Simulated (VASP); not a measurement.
Here is a VASP 6.6.1 calculation.

INCAR

```
SYSTEM = MgF2
ALGO = Normal
EDIFF = 1E-6
ENCUT = 840
GGA = PE
GGA_COMPAT = .False.
ISIF = 2
ISMEAR = 0
LASPH = .True.
LCHARG = .False.
LREAL = .False.
LWAVE = .False.
NBANDS = 33
NELM = 120
PREC = Accurate
SIGMA = 0.02
```

The input KPOINTS:

```
k-points
0
Gamma
  6 6 8
  0 0 0
```

The input POSCAR:

```
MgF2
1.0
    4.7680447642      0.0000000000      0.0000000000
    0.0000000000      4.7680447642      0.0000000000
    0.0000000000      0.0000000000      3.0661985874
Mg F
2 4
Direct
    0.5000000000      0.5000000000      0.5000000000
    0.0000000000      0.0000000000      0.0000000000
    0.6960669918      0.6960669918      0.0000000000
    0.8039330082      0.1960669918      0.5000000000
    0.3039330082      0.3039330082      0.0000000000
    0.1960669918      0.8039330082      0.5000000000
```

Potentials or basis: VASP PAW PBE potentials, release 64 (Mg_sv, F).

The run is started by

```bash
$ cat potpaw_PBE.64/Mg_sv/POTCAR potpaw_PBE.64/F/POTCAR > POTCAR
$ mpirun -np 1 vasp_std > vasp.out
```

Question: What does it give for the band gap on the k mesh?

Answer: 6.71 eV.

Question: Estimate the largest force.

Answer: 0.014 eV/Å.

Question: Estimate the pressure.

Answer: -1.6 GPa.

Stress tensor (GPa, compression positive):
```
-2.45  0.00  0.00
 0.00 -2.45  0.00
 0.00  0.00  0.12
```

Caveat: the cell differs from its parent crystal (biaxial strain in the a-b plane: +1.5 %, then relaxed in part). A k mesh can miss the band edges.

The PBE single point behind this (6 atoms in its input) took 2.3 min on one MPI rank of Intel Xeon Platinum 8259CL (Skylake/Cascade Lake). The host was shared with other jobs, which can slow a run.
